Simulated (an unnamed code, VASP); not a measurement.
# Two plane-wave programs on Hf2Ge3Ru

```
Hf Ge Ru
1.0
     3.52168    0.00000    0.00000
     0.00000    3.52168    0.00000
     0.00000    0.00000    8.94416
Hf Ge Ru
2 3 1
Direct
  0.00000 0.50000 0.75295
  0.50000 0.00000 0.24705
  0.50000 0.50000 0.00000
  0.00000 0.50000 0.42278
  0.50000 0.00000 0.57722
  0.00000 0.00000 0.00000
```

Change from the starting cell: species swapped into the Hf2CuSb3 type (P-4m2, No. 115).

Alike in both runs: functional PBE; k mesh 6 × 6 × 2; occupations gaussian, width 0.1 eV; no spin polarisation.

The unnamed code relaxed the structure, and its values are those at the end. VASP's run is a single point on that final structure, the one shown.

|  | VASP | unnamed code |
| --- | --- | --- |
| version | VASP 6.6.1 | unnamed code |
| potentials or method | VASP PAW PBE potentials, release 64 (Hf_pv, Ge_d, Ru_pv) | scalar-relativistic, plane waves, PAW |
| plane-wave cutoff (eV) | 520 | 420 |
| valence electrons in the cell | 76 | 110 |

|  | VASP | unnamed code | unnamed code less VASP |
| --- | --- | --- | --- |
| gap on the k mesh at the Fermi level (eV) | none | none | - |
| pressure (GPa) | -0.1 | 0.2 | +0.30 |
| rms of the force components (eV/Å) | 0.015 | 0.005 | -0.0107 |

A gap of «none» marks a metal or a gap that the smearing closes. The functional is the same, so the differences come from potentials, cutoffs and numerics. VASP's potentials hold 76 valence electrons a cell and the unnamed code's 110, so a difference there can come from the potentials and not from the codes.

Neither program's run includes spin-orbit coupling.

Run times:

- unnamed code: 133 s of wall time on 1 thread of an Arm Neoverse V2, started by `dft run input.yaml --threads 1 --pin off --max-ram 2560MiB --backend cpu --events-out ev --progress --plain --runs-dir out`.

Each time is that of a single run on a host shared with other jobs, which can slow it. The unnamed code's time covers its whole relaxation, of 10 steps. The unnamed code was a development build.
